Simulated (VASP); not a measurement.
# CoSi (P2_13) in VASP: notebook, part 2 of 2

VASP 6.6.1.

## (3) Single point, PBE (11.53 Å³/atom)

This run uses another cell than the first one, of 11.53 Å³/atom.

INCAR

```
PREC = Accurate
ENCUT = 520
EDIFF = 1E-6
ISMEAR = 0
SIGMA = 0.1
LREAL = False
LASPH = True
NELM = 100
ALGO = Normal
ISIF = 2
LWAVE = False
LCHARG = True
GGA = PE
LELF = True
LVHAR = True
NBANDS = 36
```

KPOINTS

```
Automatic mesh
0
Gamma
  8 8 8
```

POSCAR

```
CoSi
1.0
    4.5177505161      0.0000000000      0.0000000000
    0.0000000000      4.5177505161      0.0000000000
    0.0000000000      0.0000000000      4.5177505161
Co Si
4 4
Direct
    0.1416904366      0.1416904366      0.1416904366
    0.3583095634      0.8583095634      0.6416904366
    0.6416904366      0.3583095634      0.8583095634
    0.8583095634      0.6416904366      0.3583095634
    0.8422442631      0.8422442631      0.8422442631
    0.6577557369      0.1577557369      0.3422442631
    0.3422442631      0.6577557369      0.1577557369
    0.1577557369      0.3422442631      0.6577557369
```

Potentials or basis: VASP PAW PBE potentials, release 64 (Co, Si).

The run is started by

```bash
cat potpaw_PBE.64/Co/POTCAR potpaw_PBE.64/Si/POTCAR > POTCAR
mpirun -np 1 vasp_std > vasp.out
```

OUTCAR:

```text
PREC = Accurate
   ENCUT = 520
   EDIFF = 1E-6
   ISMEAR = 0
   LREAL = False
   LASPH = True
   NELM = 100
   ISIF = 2
   GGA = PE

 ion  position               nearest neighbor table
   1  0.142  0.142  0.142-   5 2.34   6 2.37   7 2.37   8 2.37   7 2.50   8 2.50   6 2.50   3 2.77
                             4 2.77   2 2.77   2 2.77   4 2.77   3 2.77
   2  0.358  0.858  0.642-   6 2.34   5 2.37   7 2.37   8 2.37   7 2.50   8 2.50   5 2.50   1 2.77
                             1 2.77   3 2.77   3 2.77   4 2.77   4 2.77
   3  0.642  0.358  0.858-   7 2.34   6 2.37   5 2.37   8 2.37   8 2.50   6 2.50   5 2.50   1 2.77
                             4 2.77   2 2.77   2 2.77   4 2.77   1 2.77
   4  0.858  0.642  0.358-   8 2.34   6 2.37   7 2.37   5 2.37   6 2.50   5 2.50   7 2.50   1 2.77
                             3 2.77   2 2.77   1 2.77   2 2.77   3 2.77
   5  0.842  0.842  0.842-   1 2.34   2 2.37   3 2.37   4 2.37   3 2.50   4 2.50   2 2.50   7 2.80
                             8 2.80   8 2.80   7 2.80   6 2.80   6 2.80
   6  0.658  0.158  0.342-   2 2.34   1 2.37   3 2.37   4 2.37   3 2.50   4 2.50   1 2.50   7 2.80
                             7 2.80   8 2.80   8 2.80   5 2.80   5 2.80
   7  0.342  0.658  0.158-   3 2.34   2 2.37   1 2.37   4 2.37   4 2.50   2 2.50   1 2.50   5 2.80
                             6 2.80   6 2.80   5 2.80   8 2.80   8 2.80
   8  0.158  0.342  0.658-   4 2.34   2 2.37   3 2.37   1 2.37   2 2.50   1 2.50   3 2.50   5 2.80
                             5 2.80   6 2.80   6 2.80   7 2.80   7 2.80

  LATTYP: Found a simple cubic cell.
 ALAT       =     4.5177505161

  Lattice vectors:

 A1 = (   4.5177505161,   0.0000000000,   0.0000000000)
 A2 = (   0.0000000000,   4.5177505161,   0.0000000000)
 A3 = (   0.0000000000,   0.0000000000,   4.5177505161)

Analysis of symmetry for initial positions (statically):
=====================================================================
 Subroutine PRICEL returns:
 Original cell was already a primitive cell.

[... 155 lines left out ...]
     AMIX_MAG =   1.60;   BMIX_MAG =  1.00
  volume/ion in A,a.u.               =      11.53        77.78
  Fermi-wavevector in a.u.,A,eV,Ry     =   1.352551  2.555951 24.890425  1.829395
  Thomas-Fermi vector in A             =   2.479880
   LORBIT       =      0    0 simple, 1 ext, 2 COOP (PROOUT), +10 PAW based schemes
   GGA     = PE    functional components
   LHFCALC =     F    Hartree Fock is set to
   AEXX    =    0.0000 exact exchange contribution
   IVDW    =     0    specifies the selected vdW correction
   LEPSILON=     F    determine dielectric tensor
   LRPA    =     F    only Hartree local field effects (RPA)
 non-spin polarized calculation
 Gauss-broadening in eV      SIGMA  =   0.10
  energy-cutoff  :      520.00
  volume of cell :       92.21
 maximum number of plane-waves:      2517
 NGX is ok and might be reduce to    36

 number of electron      51.9999988 magnetization

 Free energy of the ion-electron system (eV)
  ---------------------------------------------------
  ext. energy  EPLUGINS =         0.00000000
  ---------------------------------------------------
  free energy    TOTEN  =       -54.55754163 eV

  energy without entropy =      -54.54943592  energy(sigma->0) =      -54.55348878

 E-fermi :  11.2563     XC(G=0): -12.5732

 val. band max:       11.2306147246   @ k =   0.5000   0.5000   0.3750
 cond. band min:      11.3559753476   @ k =   0.5000   0.3750   0.3750
 fundamental gap:      0.1253606230
 Fermi energy:        11.2563400492

 k-point     1 :       0.0000    0.0000    0.0000
  band No.  band energies     occupation
      1      -1.9536      2.00000
      2       3.3314      2.00000
      3       3.3314      2.00000
      4       3.3314      2.00000
      5       6.0315      2.00000
      6       6.0315      2.00000
[... 925 lines left out ...]
     35      15.8749      0.00000
     36      16.5497      0.00000

 [... further k-points ...]
[... 5 lines left out ...]
  --------------------------------------------------------------------------------------
  -------------------------------------------------------------------------------------
  Total       -6.3673664     -6.3673664     -6.3673664      0.0000000     -0.0000000      0.0000000
  in kB     -110.6378405   -110.6378405   -110.6378405      0.0000000     -0.0000000      0.0000000
  external PRESSURE =    -110.6378405 kB  Pullay stress =       0.0000000 kB

 VOLUME and BASIS-vectors are now :
 -----------------------------------------------------------------------------
  energy-cutoff  :      520.00
  volume of cell :       92.21
      direct lattice vectors                 reciprocal lattice vectors
     4.517750516  0.000000000  0.000000000     0.221349098  0.000000000  0.000000000
     0.000000000  4.517750516  0.000000000     0.000000000  0.221349098  0.000000000
     0.000000000  0.000000000  4.517750516     0.000000000  0.000000000  0.221349098

 POSITION                                       TOTAL-FORCE (eV/Angst)
 -----------------------------------------------------------------------------------
      0.64012      0.64012      0.64012         0.006007      0.006007      0.006007
      1.61875      3.87763      2.89900        -0.006007     -0.006007      0.006007
      2.89900      1.61875      3.87763         0.006007     -0.006007     -0.006007
      3.87763      2.89900      1.61875        -0.006007      0.006007     -0.006007
      3.80505      3.80505      3.80505        -0.006553     -0.006553     -0.006553
      2.97158      0.71270      1.54617         0.006553      0.006553     -0.006553
      1.54617      2.97158      0.71270        -0.006553      0.006553      0.006553
      0.71270      1.54617      2.97158         0.006553     -0.006553      0.006553
 -----------------------------------------------------------------------------------
    total drift:                                0.000000      0.000000      0.000000

  FREE ENERGIE OF THE ION-ELECTRON SYSTEM (eV)
  ---------------------------------------------------
  free  energy   TOTEN  =       -54.5575416306 eV

  energy  without entropy=      -54.5494359221  energy(sigma->0) =      -54.55348878
```

Wall time 86 s (1 thread of AMD EPYC 9R45 (Zen 5), shared host); peak memory 0.23 GiB.

What came out:

```
Free energy            : -54.5575 eV
Pressure               : -11.1 GPa
Largest force          : 0.011 eV/Å
Band gap on the k mesh : zero (bands 26 and 27 overlap by 0.19 eV)
```

Forces in eV/Å, atoms in the order of the input:
```
Co   0.006  0.006  0.006
Co  -0.006 -0.006  0.006
Co   0.006 -0.006 -0.006
Co  -0.006  0.006 -0.006
Si  -0.007 -0.007 -0.007
Si   0.007  0.007 -0.007
Si  -0.007  0.007  0.007
Si   0.007 -0.007  0.007
```

Levels at points of the mesh, in eV from the Fermi level:
| k point | band 24 | band 25 | band 26 | band 27 | band 28 | band 29 |
| --- | --- | --- | --- | --- | --- | --- |
| (0.00, 0.00, 0.00) | -0.73 | -0.03 | -0.03 | -0.03 | 2.22 | 2.22 |
| (0.50, 0.00, 0.00) | -0.63 | -0.45 | -0.45 | 0.92 | 0.92 | 1.28 |
| (0.50, 0.50, 0.00) | -0.95 | -0.04 | -0.04 | 0.49 | 0.49 | 1.77 |
| (0.50, 0.50, 0.50) | -1.13 | -0.22 | -0.22 | -0.22 | -0.22 | 4.98 |

Caveat: the cell stands under tension.

## (4) Single point, PBE (11.96 Å³/atom)

This run uses another cell than the first one, of 11.96 Å³/atom.

INCAR

```
PREC = Accurate ; ENCUT = 520
EDIFF = 1E-6 ; ISMEAR = 0
SIGMA = 0.1 ; LREAL = F
LASPH = T ; NELM = 80
ALGO = Normal ; ISIF = 2
LWAVE = F ; LCHARG = T
GGA = PE ; LELF = T
LVHAR = T ; NBANDS = 36
```

KPOINTS is that of step 3.

POSCAR

```
CoSi
1.0
    4.5738773796      0.0000000000      0.0000000000
    0.0000000000      4.5738773796      0.0000000000
    0.0000000000      0.0000000000      4.5738773796
Co Si
4 4
Direct
    0.1380973526      0.1380973526      0.1380973526
    0.3619026474      0.8619026474      0.6380973526
    0.6380973526      0.3619026474      0.8619026474
    0.8619026474      0.6380973526      0.3619026474
    0.8410214933      0.8410214933      0.8410214933
    0.6589785067      0.1589785067      0.3410214933
    0.3410214933      0.6589785067      0.1589785067
    0.1589785067      0.3410214933      0.6589785067
```

The run is started by

```bash
cat potpaw_PBE.64/Co/POTCAR potpaw_PBE.64/Si/POTCAR > POTCAR
mpirun -np 1 vasp_std > vasp.out
```

Wall time 81 s (1 thread of AMD EPYC 9R45 (Zen 5), shared host); peak memory 0.24 GiB.

It converged, with:

```
Free energy            : -54.2580 eV
Pressure               : -16.2 GPa
Largest force          : 0.006 eV/Å
Band gap on the k mesh : zero (bands 26 and 27 overlap by 0.18 eV)
```

Forces in eV/Å, atoms in the order of the input:
```
Co   0.004  0.004  0.004
Co  -0.004 -0.004  0.004
Co   0.004 -0.004 -0.004
Co  -0.004  0.004 -0.004
Si   0.001  0.001  0.001
Si  -0.001 -0.001  0.001
Si   0.001 -0.001 -0.001
Si  -0.001  0.001 -0.001
```

Levels at points of the mesh, in eV from the Fermi level:
```csv
k point,band 22,band 23,band 24,band 25,band 26,band 27,band 28,band 29,band 30,band 31
"(0.00, 0.00, 0.00)",-0.82,-0.71,-0.71,-0.04,-0.04,-0.04,2.08,2.08,2.08,2.65
"(0.50, 0.00, 0.00)",-0.94,-0.62,-0.62,-0.43,-0.43,0.87,0.87,1.17,1.17,3.86
"(0.50, 0.50, 0.00)",-1.36,-0.92,-0.92,-0.04,-0.04,0.45,0.45,1.64,1.64,2.16
"(0.50, 0.50, 0.50)",-1.08,-1.08,-1.08,-0.21,-0.21,-0.21,-0.21,4.73,4.73,4.73
```

Caveat: the cell stands under tension. Spin polarisation is off, so any magnetic state and its effect on volume and gap are missing.

## (5) Single point, PBE, collinear spin, ferromagnetic start

This run uses another cell than the first one, of 10.93 Å³/atom.

INCAR

```
SYSTEM = CoSi
PREC = Accurate
ENCUT = 520
EDIFF = 1E-6
ISMEAR = 0
SIGMA = 0.1
LREAL = .FALSE.
LASPH = .TRUE.
NELM = 150
ALGO = Normal
ISIF = 2
LWAVE = .FALSE.
LCHARG = .FALSE.
ISPIN = 2
MAGMOM = 3 3 3 3 0 0 0 0
LORBIT = 11
LMAXMIX = 4
GGA = PE
NBANDS = 40
```

KPOINTS

```
regular mesh
0
G
  4 4 4
  0 0 0
```

POSCAR

```
CoSi
1.0
    4.4380000000      0.0000000000      0.0000000000
    0.0000000000      4.4380000000      0.0000000000
    0.0000000000      0.0000000000      4.4380000000
Co Si
4 4
Direct
    0.1400000000      0.1400000000      0.1400000000
    0.3600000000      0.8600000000      0.6400000000
    0.6400000000      0.3600000000      0.8600000000
    0.8600000000      0.6400000000      0.3600000000
    0.8430000000      0.8430000000      0.8430000000
    0.6570000000      0.1570000000      0.3430000000
    0.3430000000      0.6570000000      0.1570000000
    0.1570000000      0.3430000000      0.6570000000
```

Potentials or basis: VASP PAW PBE potentials, release 64 (Co, Si).

The run is started by

```bash
cat potpaw_PBE.64/Co/POTCAR potpaw_PBE.64/Si/POTCAR > POTCAR
mpirun -np 1 vasp_std > vasp.out
```

OUTCAR:

```text
SYSTEM = CoSi
   PREC = Accurate
   ENCUT = 520
   EDIFF = 1E-6
   ISMEAR = 0
   LREAL = .FALSE.
   LASPH = .TRUE.
   NELM = 150
   ISIF = 2
   ISPIN = 2
   LORBIT = 11
   GGA = PE

 ion  position               nearest neighbor table
   1  0.140  0.140  0.140-   5 2.28   6 2.33   7 2.33   8 2.33   7 2.47   8 2.47   6 2.47   2 2.72
                             4 2.72   2 2.72   4 2.72   3 2.72   3 2.72
   2  0.360  0.860  0.640-   6 2.28   5 2.33   7 2.33   8 2.33   7 2.47   8 2.47   5 2.47   1 2.72
                             3 2.72   1 2.72   3 2.72   4 2.72   4 2.72
   3  0.640  0.360  0.860-   7 2.28   6 2.33   5 2.33   8 2.33   8 2.47   6 2.47   5 2.47   4 2.72
                             2 2.72   2 2.72   4 2.72   1 2.72   1 2.72
   4  0.860  0.640  0.360-   8 2.28   6 2.33   7 2.33   5 2.33   6 2.47   5 2.47   7 2.47   3 2.72
                             1 2.72   1 2.72   3 2.72   2 2.72   2 2.72
   5  0.843  0.843  0.843-   1 2.28   2 2.33   3 2.33   4 2.33   3 2.47   4 2.47   2 2.47   6 2.75
                             7 2.75   8 2.75   6 2.75   8 2.75   7 2.75
   6  0.657  0.157  0.343-   2 2.28   1 2.33   3 2.33   4 2.33   3 2.47   4 2.47   1 2.47   8 2.75
                             5 2.75   5 2.75   7 2.75   7 2.75   8 2.75
   7  0.343  0.657  0.157-   3 2.28   2 2.33   1 2.33   4 2.33   4 2.47   2 2.47   1 2.47   8 2.75
                             5 2.75   8 2.75   6 2.75   6 2.75   5 2.75
   8  0.157  0.343  0.657-   4 2.28   2 2.33   3 2.33   1 2.33   2 2.47   1 2.47   3 2.47   7 2.75
                             5 2.75   7 2.75   5 2.75   6 2.75   6 2.75

  LATTYP: Found a simple cubic cell.
 ALAT       =     4.4380000000

  Lattice vectors:

 A1 = (   4.4380000000,   0.0000000000,   0.0000000000)
 A2 = (   0.0000000000,   4.4380000000,   0.0000000000)
 A3 = (   0.0000000000,   0.0000000000,   4.4380000000)

Analysis of symmetry for initial positions (statically):
=====================================================================
 Subroutine PRICEL returns:
 Original cell was already a primitive cell.

 Routine SETGRP: Setting up the symmetry group for a
 simple cubic supercell.

 Subroutine GETGRP returns: Found 12 space group operations
[... 650 lines left out ...]
      3       3.8866      1.00000
      4       3.8866      1.00000
      5       6.5962      1.00000
      6       6.5962      1.00000
[... 440 lines left out ...]
     37      19.8116      0.00000
     38      19.8116      0.00000
 [bands above 38 left out]

------------------------ aborting loop because EDIFF is reached ----------------------------------------

  FORCE on cell =-STRESS in cart. coord.  units (eV):
  Direction    XX          YY          ZZ          XY          YZ          ZX
  --------------------------------------------------------------------------------------
  -------------------------------------------------------------------------------------
  Total       -0.1877930     -0.1877930     -0.1877930     -0.0000000      0.0000000      0.0000000
  in kB       -3.4421370     -3.4421370     -3.4421370     -0.0000000      0.0000000      0.0000000
  external PRESSURE =      -3.4421370 kB  Pullay stress =       0.0000000 kB

 VOLUME and BASIS-vectors are now :
 -----------------------------------------------------------------------------
  energy-cutoff  :      520.00
  volume of cell :       87.41
      direct lattice vectors                 reciprocal lattice vectors
     4.438000000  0.000000000  0.000000000     0.225326724  0.000000000  0.000000000
     0.000000000  4.438000000  0.000000000     0.000000000  0.225326724  0.000000000
     0.000000000  0.000000000  4.438000000     0.000000000  0.000000000  0.225326724

 POSITION                                       TOTAL-FORCE (eV/Angst)
 -----------------------------------------------------------------------------------
      0.62132      0.62132      0.62132         0.157113      0.157113      0.157113
      1.59768      3.81668      2.84032        -0.157113     -0.157113      0.157113
      2.84032      1.59768      3.81668         0.157113     -0.157113     -0.157113
      3.81668      2.84032      1.59768        -0.157113      0.157113     -0.157113
      3.74123      3.74123      3.74123        -0.018942     -0.018942     -0.018942
      2.91577      0.69677      1.52223         0.018942      0.018942     -0.018942
      1.52223      2.91577      0.69677        -0.018942      0.018942      0.018942
      0.69677      1.52223      2.91577         0.018942     -0.018942      0.018942
 -----------------------------------------------------------------------------------
    total drift:                               -0.000000      0.000000      0.000000

  FREE ENERGIE OF THE ION-ELECTRON SYSTEM (eV)
  ---------------------------------------------------
  free  energy   TOTEN  =       -54.7385397925 eV

  energy  without entropy=      -54.7300308134  energy(sigma->0) =      -54.73428530

 total charge

# of ion       s       p       d       tot
------------------------------------------
    1        0.434   0.615   7.566   8.615
    2        0.434   0.615   7.566   8.615
    3        0.434   0.615   7.566   8.615
    4        0.434   0.615   7.566   8.615
    5        0.728   0.881   0.000   1.609
    6        0.728   0.881   0.000   1.609
    7        0.728   0.881   0.000   1.609
    8        0.728   0.881   0.000   1.609
--------------------------------------------------
tot          4.648   5.984  30.264  40.896

 magnetization (x)

# of ion       s       p       d       tot
------------------------------------------
    1        0.000   0.000  -0.000  -0.000
    2        0.000   0.000  -0.000  -0.000
    3        0.000   0.000  -0.000  -0.000
    4        0.000   0.000  -0.000  -0.000
    5        0.000   0.000   0.000   0.000
    6        0.000   0.000   0.000   0.000
    7        0.000   0.000   0.000   0.000
    8        0.000   0.000   0.000   0.000
--------------------------------------------------
tot          0.000   0.000  -0.001  -0.000
```

OSZICAR:

```text
N       E                     dE             d eps       ncg     rms          rms(c)
DAV:   1     0.354465274333E+03    0.35447E+03   -0.21615E+04  1760   0.149E+03
DAV:   2    -0.283510895361E+02   -0.38282E+03   -0.35906E+03  1760   0.335E+02
DAV:   3    -0.567376692995E+02   -0.28387E+02   -0.26655E+02  2096   0.108E+02
DAV:   4    -0.576420534648E+02   -0.90438E+00   -0.89944E+00  2128   0.180E+01
DAV:   5    -0.576751740378E+02   -0.33121E-01   -0.33112E-01  2272   0.316E+00    0.337E+01
DAV:   6    -0.679393906274E+02   -0.10264E+02   -0.83380E+01  2128   0.127E+02    0.313E+01
DAV:   7    -0.544747083956E+02    0.13465E+02   -0.42970E+01  2048   0.954E+01    0.784E+00
DAV:   8    -0.548254023100E+02   -0.35069E+00   -0.35114E+00  2152   0.965E+00    0.331E+00
DAV:   9    -0.547429212473E+02    0.82481E-01   -0.23411E-01  2232   0.555E+00    0.162E+00
DAV:  10    -0.547419390865E+02    0.98216E-03   -0.18677E-02  2432   0.111E+00    0.615E-01
DAV:  11    -0.547383423313E+02    0.35968E-02   -0.30817E-03  2288   0.435E-01    0.262E-01
DAV:  12    -0.547385405706E+02   -0.19824E-03   -0.70156E-04  2224   0.279E-01    0.138E-01
DAV:  13    -0.547385330954E+02    0.74753E-05   -0.75088E-05  2664   0.839E-02    0.642E-02
DAV:  14    -0.547385401909E+02   -0.70956E-05   -0.23604E-05  2168   0.533E-02    0.207E-02
DAV:  15    -0.547385397925E+02    0.39842E-06   -0.12549E-06  1048   0.127E-02
   1 F= -.54738540E+02 E0= -.54734285E+02  d E =-.850898E-02  mag=    -0.0002
```

Run time: 47 s. Hardware: 1 thread of AMD EPYC 9R45 (Zen 5), shared host; peak memory 0.23 GiB.

What came out:

| Item | Value |
| --- | --- |
| Free energy | -54.7385 eV |
| Pressure | -0.3 GPa |
| Largest force | 0.272 eV/Å |
| Band gap on the k mesh | zero (filled and empty bands overlap) |
| Net moment | 0.00 μB per cell |
| Valence electrons inside the program's atomic spheres | Co 8.62; Si 1.61 |

Forces on the atoms (eV/Å):
```
Co   0.157  0.157  0.157
Co  -0.157 -0.157  0.157
Co   0.157 -0.157 -0.157
Co  -0.157  0.157 -0.157
Si  -0.019 -0.019 -0.019
Si   0.019  0.019 -0.019
Si  -0.019  0.019  0.019
Si   0.019 -0.019  0.019
```

Caveat: the moments typed at the start vanished in this run.

## (6) The runs side by side

| cell | gap on the mesh (eV) | pressure (GPa) | largest force (eV/Å) |
| --- | --- | --- | --- |
| a = 4.475 Å, 8 atoms, atomic positions A | none | -6.1 | 0.01 |
| a = 4.518 Å, 8 atoms, atomic positions B | none | -11.1 | 0.01 |
| a = 4.574 Å, 8 atoms, atomic positions C | none | -16.2 | 0.01 |

Alike in all rows: task single point; level PBE; potentials or basis VASP PAW PBE potentials, release 64 (Co, Si); no spin polarisation; k mesh 8 × 8 × 8; cutoff (eV) 520; smearing gaussian 0.1 eV.

Caveats: the cell stands under tension.

Total energies depend on the potentials used, so only differences within one code and one set of settings carry meaning.

The gap in the log of VASP goes by the Fermi energy; the results here count the filled bands.